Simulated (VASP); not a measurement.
# CoSi2 (m.pb) in VASP: single point with PBE

Aim: the single point of CoSi2 (m.pb) with PBE.

All numbers are computed with VASP 6.6.1; they aren't measurements. Logs are shortened: lines on timing, memory, paths and dates and some standing lists are left out, and cuts for length are marked.

### 1 The cell of the first run

The cell holds a slab with vacuum, 6 atoms: a = 3.617 Å, b = 3.617 Å, c = 25.764 Å, α = 90.00°, β = 90.00°, γ = 120.00°.

### 2 Single point, PBE

INCAR reads:

```
SYSTEM = CoSi2
PREC = Accurate
ENCUT = 520
EDIFF = 1E-6
ISMEAR = 1
SIGMA = 0.1
LREAL = .False.
LASPH = .True.
NELM = 120
ALGO = Normal
ISIF = 2
LWAVE = .False.
LCHARG = .False.
LDIPOL = .True.
IDIPOL = 3
DIPOL = 0.5 0.5 0.671
GGA = PE
NBANDS = 26
GGA_COMPAT = .False.
NELMDL = -8
```

KPOINTS reads:

```
Automatic mesh
0
Gamma
  12 12 1
  0 0 0
```

POSCAR reads:

```
CoSi2
1.0
    3.6174699773      0.0000000000      0.0000000000
   -1.8087349886      3.1328208978      0.0000000000
    0.0000000000      0.0000000000     25.7640115577
Si Co
4 2
Direct
    0.3333333333      0.6666666667      0.5755239443
    0.6666666667      0.3333333333      0.6428858838
    1.0000000000      0.0000000000      0.6993506820
    0.3333333333      0.6666666667      0.7642823921
    1.0000000000      0.0000000000      0.6085323040
    0.6666666667      0.3333333333      0.7342609654
```

Potentials or basis: VASP PAW PBE potentials, release 64 (Si, Co).

Run with:

```console
cat potpaw_PBE.64/Si/POTCAR potpaw_PBE.64/Co/POTCAR > POTCAR
mpirun -np 1 vasp_std > vasp.out
```

OUTCAR:

```text
SYSTEM = CoSi2
   PREC = Accurate
   ENCUT = 520
   EDIFF = 1E-6
   ISMEAR = 1
   LREAL = .False.
   LASPH = .True.
   NELM = 120
   ISIF = 2
   GGA = PE
   NELMDL = -8

 ion  position               nearest neighbor table
   1  0.333  0.667  0.576-   5 2.26   5 2.26   5 2.26   2 2.72   2 2.72   2 2.72
   2  0.667  0.333  0.643-   5 2.27   5 2.27   5 2.27   6 2.35   3 2.55   3 2.55   3 2.55   1 2.72
                             1 2.72   1 2.72
   3  0.000  0.000  0.699-   6 2.27   6 2.27   6 2.27   5 2.34   2 2.55   2 2.55   2 2.55   4 2.68
                             4 2.68   4 2.68
   4  0.333  0.667  0.764-   6 2.23   6 2.23   6 2.23   3 2.68   3 2.68   3 2.68
   5  0.000  0.000  0.609-   1 2.26   1 2.26   1 2.26   2 2.27   2 2.27   2 2.27   3 2.34
   6  0.667  0.333  0.734-   4 2.23   4 2.23   4 2.23   3 2.27   3 2.27   3 2.27   2 2.35

  LATTYP: Found a hexagonal cell.
 ALAT       =     3.6174699773
 C/A-ratio  =     7.1221079150

  Lattice vectors:

 A1 = (   3.6174699773,   0.0000000000,   0.0000000000)
 A2 = (  -1.8087349886,   3.1328208978,   0.0000000000)
 A3 = (   0.0000000000,   0.0000000000,  25.7640115577)

Analysis of symmetry for initial positions (statically):
=====================================================================
 Subroutine PRICEL returns:
 Original cell was already a primitive cell.

 Routine SETGRP: Setting up the symmetry group for a
 hexagonal supercell.

 Subroutine GETGRP returns: Found  6 space group operations
 (whereof  6 operations were pure point group operations)
 out of a pool of 24 trial point group operations.

The static configuration has the point symmetry C_3v.

Analysis of symmetry for dynamics (positions and initial velocities):
=====================================================================
 Subroutine PRICEL returns:
 Original cell was already a primitive cell.

 Routine SETGRP: Setting up the symmetry group for a
 hexagonal supercell.

 Subroutine GETGRP returns: Found  6 space group operations
 (whereof  6 operations were pure point group operations)
 out of a pool of 24 trial point group operations.

The dynamic configuration has the point symmetry C_3v.

 Subroutine INISYM returns: Found  6 space group operations
 (whereof  6 operations are pure point group operations),
 and found     1 'primitive' translations

----------------------------------------------------------------------------------------

                                     Primitive cell

  volume of cell :     291.9806

  direct lattice vectors                    reciprocal lattice vectors
     3.617469977  0.000000000  0.000000000     0.276436296  0.159600570  0.000000000
    -1.808734989  3.132820898  0.000000000     0.000000000  0.319201139  0.000000000
     0.000000000  0.000000000 25.764011558     0.000000000  0.000000000  0.038813831

  length of vectors
     3.617469977  3.617469977 25.764011558     0.319201139  0.319201139  0.038813831

  position of ions in fractional coordinates (direct lattice)
     0.333333333  0.666666667  0.575523944
     0.666666667  0.333333333  0.642885884
     0.000000000  0.000000000  0.699350682
     0.333333333  0.666666667  0.764282392
     0.000000000  0.000000000  0.608532304
     0.666666667  0.333333333  0.734260965

  ion indices of the primitive-cell ions
   primitive index   ion index
                 1           1
                 2           2
                 3           3
                 4           4
                 5           5
                 6           6

----------------------------------------------------------------------------------------

 KPOINTS: Automatic mesh

Automatic generation of k-mesh.
 Grid dimensions read from file:
 generate k-points for:   12   12    1

 Generating k-lattice:

  Cartesian coordinates                     Fractional coordinates (reciprocal lattice)
     0.023036358  0.013300047  0.000000000     0.083333333  0.000000000  0.000000000
     0.000000000  0.026600095  0.000000000     0.000000000  0.083333333  0.000000000
     0.000000000  0.000000000  0.038813831     0.000000000  0.000000000  1.000000000

  Length of vectors
     0.026600095  0.026600095  0.038813831

  Shift w.r.t. Gamma in fractional coordinates (k-lattice)
     0.000000000  0.000000000  0.000000000

 Subroutine IBZKPT returns following result:
 ===========================================

 Found     19 irreducible k-points:

 Following reciprocal coordinates:
            Coordinates               Weight
  0.000000  0.000000  0.000000      1.000000
  0.083333  0.000000  0.000000      6.000000
  0.166667  0.000000  0.000000      6.000000
  0.250000  0.000000  0.000000      6.000000
  0.333333 -0.000000  0.000000      6.000000
  0.416667  0.000000  0.000000      6.000000
[... 11 lines left out ...]
  0.333333  0.250000  0.000000     12.000000
  0.333333  0.333333  0.000000      2.000000
   k-points           NKPTS =     19   k-points in BZ     NKDIM =     19   number of bands    NBANDS=     26
   number of dos      NEDOS =    301   number of ions     NIONS =      6
   total plane-waves  NPLWV = 150528
   dimension x,y,z NGX =    28 NGY =   28 NGZ =  192
   dimension x,y,z NGXF=    56 NGYF=   56 NGZF=  384
   ions per type =               4   2
   NGX,Y,Z   is equivalent  to a cutoff of  12.87, 12.87, 12.39 a.u.
   NGXF,Y,Z  is equivalent  to a cutoff of  25.74, 25.74, 24.78 a.u.
 SYSTEM =  CoSi2
   PREC   = accura    normal or accurate (medium, high low for compatibility)
   ISTART =      0    job   : 0-new  1-cont  2-samecut
   ICHARG =      2    charge: 1-file 2-atom 10-const
   ISPIN  =      1    spin polarized calculation?
   LNONCOLLINEAR =      F non collinear calculations
   LSORBIT =      F    spin-orbit coupling
   LASPH  =      T    aspherical Exc in radial PAW
   ENCUT  =  520.0 eV  38.22 Ry    6.18 a.u.   6.73  6.73 47.90*2*pi/ulx,y,z
   NELM   =    120;   NELMIN=  2; NELMDL= -8     # of ELM steps
   EDIFF  = 0.1E-05   stopping-criterion for ELM
   LREAL  =      F    real-space projection
   EDIFFG = 0.1E-04   stopping-criterion for IOM
   NSW    =      0    number of steps for IOM
   IBRION =     -1    ionic relax: 0-MD 1-quasi-New 2-CG
   NFREE  =      0    steps in history (QN), initial steepest desc. (CG)
   ISIF   =      2    stress and relaxation
   ISYM   =      2    0-nonsym 1-usesym 2-fastsym
   POTIM  = 0.5000    time-step for ionic-motion
   TEBEG  =    0.0;   TEEND  =   0.0 temperature during run
   PSTRESS=    0.0 pullay stress
   NELECT =      34.0000    total number of electrons
   NUPDOWN=      -1.0000    fix difference up-down
   EMIN   =  10.00;   EMAX   =-10.00  energy-range for DOS
   EFERMI =   0.00;   METHOD = LEGACY
   ISMEAR =     1;   SIGMA  =   0.10  broadening in eV -4-tet -1-fermi 0-gaus
   EFERMI_NEDOS =   21; number of points for ismear=-14 and -15
   IALGO  =     38    algorithm
   IMIX   =      4    mixing-type and parameters
     AMIX     =   0.40;   BMIX     =  1.00
     AMIX_MAG =   1.60;   BMIX_MAG =  1.00
  volume/ion in A,a.u.               =      48.66       328.40
  Fermi-wavevector in a.u.,A,eV,Ry     =   0.799435  1.510713  8.695433  0.639096
  Thomas-Fermi vector in A             =   1.906538
   LORBIT       =      0    0 simple, 1 ext, 2 COOP (PROOUT), +10 PAW based schemes
   GGA     = PE    functional components
   LHFCALC =     F    Hartree Fock is set to
   AEXX    =    0.0000 exact exchange contribution
   IVDW    =     0    specifies the selected vdW correction
   LEPSILON=     F    determine dielectric tensor
   LRPA    =     F    only Hartree local field effects (RPA)
 non-spin polarized calculation
 Methfessel and Paxton  Order N= 1 SIGMA  =   0.10
  energy-cutoff  :      520.00
  volume of cell :      291.98
 maximum number of plane-waves:      7895
 NGX is ok and might be reduce to    28
   NGX = 13   NGY = 13   NGZ = 95

 dipolmoment           0.000000      0.000000     -0.035158 electrons x Angstroem

 number of electron      33.9999994 magnetization

 dipolmoment           0.000000      0.000000      0.014101 electrons x Angstroem

 Free energy of the ion-electron system (eV)
  ---------------------------------------------------
  ext. energy  EPLUGINS =         0.00000000
  ---------------------------------------------------
  free energy    TOTEN  =       -36.22316565 eV

  energy without entropy =      -36.21718064  energy(sigma->0) =      -36.22117065

 E-fermi :  -0.8200     XC(G=0):  -3.7745

 val. band max:       -0.8271513007   @ k =   0.2500   0.0000   0.0000
 cond. band min:      -0.8146988604   @ k =   0.1667   0.0833   0.0000
 fundamental gap:      0.0124524402
 Fermi energy:        -0.8200313201

 k-point     1 :       0.0000    0.0000    0.0000
  band No.  band energies     occupation
      1     -13.6220      2.00000
      2     -11.4794      2.00000
      3      -8.6058      2.00000
      4      -4.9621      2.00000
      5      -4.5784      2.00000
      6      -4.5784      2.00000
[... 18 lines left out ...]
     25       3.8669      0.00000
     26       3.9144      0.00000

 k-point     2 :       0.0833    0.0000    0.0000
  band No.  band energies     occupation
      1     -13.5206      2.00000
      2     -11.3765      2.00000
      3      -8.5380      2.00000
      4      -5.1884      2.00000
      5      -4.5638      2.00000
      6      -4.5002      2.00000
[... 18 lines left out ...]
     25       4.1509      0.00000
     26       4.1919      0.00000

 k-point     3 :       0.1667    0.0000    0.0000
  band No.  band energies     occupation
      1     -13.2184      2.00000
      2     -11.0715      2.00000
      3      -8.3463      2.00000
      4      -5.7161      2.00000
      5      -4.7950      2.00000
      6      -4.5206      2.00000
[... 427 lines left out ...]
 k-point    18 :       0.3333    0.2500    0.0000
  band No.  band energies     occupation
      1     -10.1845      2.00000
      2      -9.1371      2.00000
      3      -8.3032      2.00000
      4      -8.1110      2.00000
      5      -6.1878      2.00000
      6      -5.6064      2.00000
[... 18 lines left out ...]
     25       5.3356      0.00000
     26       6.0736      0.00000

 k-point    19 :       0.3333    0.3333    0.0000
  band No.  band energies     occupation
      1      -9.4762      2.00000
      2      -9.4389      2.00000
      3      -8.6358      2.00000
      4      -7.9927      2.00000
      5      -5.8943      2.00000
      6      -5.8749      2.00000
[... 18 lines left out ...]
     25       5.3522      0.00000
     26       6.8986      0.00000

------------------------ aborting loop because EDIFF is reached ----------------------------------------

 vacuum level on the upper side and lower side of the slab       (xc-potential included)         0.098        -0.122

  FORCE on cell =-STRESS in cart. coord.  units (eV):
  Direction    XX          YY          ZZ          XY          YZ          ZX
  --------------------------------------------------------------------------------------
  -------------------------------------------------------------------------------------
  Total        4.7291246      4.7291246     -0.6518105      0.0000000      0.0000000      0.0000000
  in kB       25.9499993     25.9499993     -3.5766626      0.0000000      0.0000000      0.0000000
  external PRESSURE =      16.1077787 kB  Pullay stress =       0.0000000 kB

 VOLUME and BASIS-vectors are now :
 -----------------------------------------------------------------------------
  energy-cutoff  :      520.00
  volume of cell :      291.98
      direct lattice vectors                 reciprocal lattice vectors
     3.617469977  0.000000000  0.000000000     0.276436296  0.159600570  0.000000000
    -1.808734989  3.132820898  0.000000000     0.000000000  0.319201139  0.000000000
     0.000000000  0.000000000 25.764011558     0.000000000  0.000000000  0.038813831

 POSITION                                       TOTAL-FORCE (eV/Angst)
 -----------------------------------------------------------------------------------
     -0.00000      2.08855     14.82781        -0.000000      0.000000      0.680938
      1.80873      1.04427     16.56332         0.000000      0.000000     -0.097568
      0.00000      0.00000     18.01808        -0.000000      0.000000      0.110642
     -0.00000      2.08855     19.69098        -0.000000     -0.000000     -0.042134
      0.00000      0.00000     15.67823        -0.000000      0.000000     -0.631507
      1.80873      1.04427     18.91751         0.000000     -0.000000     -0.020371
 -----------------------------------------------------------------------------------
    total drift:                                0.000000      0.000000     -0.000105

  FREE ENERGIE OF THE ION-ELECTRON SYSTEM (eV)
  ---------------------------------------------------
  free  energy   TOTEN  =       -36.2231656499 eV

  energy  without entropy=      -36.2171806414  energy(sigma->0) =      -36.22117065

 vacuum level on the upper side and lower side of the slab         3.862         3.642
```

Wall time 12 min (1 thread of AMD EPYC 7R13, shared host); peak memory 0.39 GiB.

Results:

* Free energy: -36.2232 eV
* Largest force: 0.681 eV/Å
* Band gap on the k mesh: zero (band 17 reaches 0.87 eV, above the bottom of band 18 at -1.31 eV)

Forces on the atoms (eV/Å):
```
Si   0.000  0.000  0.681
Si   0.000  0.000 -0.098
Si   0.000  0.000  0.111
Si   0.000  0.000 -0.042
Co   0.000  0.000 -0.632
Co   0.000  0.000 -0.020
```
